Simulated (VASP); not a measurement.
Input of a VASP 6.6.1 run:

File INCAR:

```
ALGO = Normal ; EDIFF = 1E-6
ENCUT = 520 ; ISIF = 2
ISMEAR = -1 ; LASPH = T
LCHARG = F ; LREAL = F
LWAVE = F ; NBANDS = 12
NELM = 60 ; PREC = Accurate
SIGMA = 0.13605693000000002
```

Contents of KPOINTS:

```
k-points
0
Gamma
  14 14 14
```

File POSCAR:

```
Cr
1.0
    2.2880922054      0.0000000000      0.0000000000
    0.0000000000      2.2880922054      0.0000000000
    0.0000000000      0.0000000000      2.2880922054
Cr
1
Direct
    0.0000000000      0.0000000000      0.0000000000
```

Potentials or basis: VASP PAW LDA potentials, release 64 (Cr_pv).

Command:

```bash
$ cat potpaw_LDA.64/Cr_pv/POTCAR > POTCAR
$ mpirun -np 1 vasp_std > vasp.out
```

Question: Predict the band gap on the k mesh.

Answer: Zero (band 6 reaches 11.50 eV, above the bottom of band 7 at 9.75 eV).

Question: Estimate the pressure.

Answer: -1.0 GPa.

Caveat: the run has no spin polarisation. Spin polarisation is off, so any magnetic state and its effect on volume and gap are missing.

The LDA single point behind this took 5.8 s (wall time) on one MPI rank of Intel Xeon 6975P-C (Granite Rapids). The host was shared, so the time is rough.
